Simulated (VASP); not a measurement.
A run of VASP 6.6.1:

The input POSCAR:

```
GaP
1.0
    0.0000000000      2.7252500000      2.8615125000
    2.7252500000      0.0000000000      2.8615125000
    2.7252500000      2.7252500000      0.0000000000
Ga P
1 1
Direct
    0.0000000000      0.0000000000      0.0000000000
    0.7500000000      0.7500000000      0.7500000000
```

File INCAR.step1:

```
PREC = Accurate ; ENCUT = 520
ISMEAR = 0 ; SIGMA = 0.05
LREAL = F ; LASPH = T
NELM = 60 ; NBANDS = 16
GGA = PE ; ALGO = Normal
EDIFF = 1E-4 ; LWAVE = T
LCHARG = F
```

File INCAR.step2:

```
PREC = Accurate ; ENCUT = 520
EDIFF = 1E-7 ; ISMEAR = 0
SIGMA = 0.05 ; LREAL = F
LASPH = T ; NELM = 60
ALGO = Normal ; ISIF = 2
LWAVE = F ; LCHARG = T
METAGGA = R2SCAN ; LMIXTAU = T
LELF = T ; LVHAR = T
NBANDS = 16 ; ISTART = 1
```

KPOINTS

```
Automatic mesh
0
Gamma
  8 8 8
```

Potentials or basis: VASP PAW PBE potentials, release 64 (Ga_d, P).

Command:

```bash
$ cat potpaw_PBE.64/Ga_d/POTCAR potpaw_PBE.64/P/POTCAR > POTCAR
$ cp INCAR.step1 INCAR
$ mpirun -np 1 vasp_std > vasp.out
$ cp INCAR.step2 INCAR
$ mpirun -np 1 vasp_std > vasp.out
```

Hardware: 1 thread of Intel(R) Xeon(R) Platinum 8488C (Sapphire Rapids) (shared host).

Task: Estimate the wall time of this run.

Result: It took 2 min on 1 thread of Intel(R) Xeon(R) Platinum 8488C (Sapphire Rapids) (shared host), peak memory 0.18 GiB. Counts: k points 59.
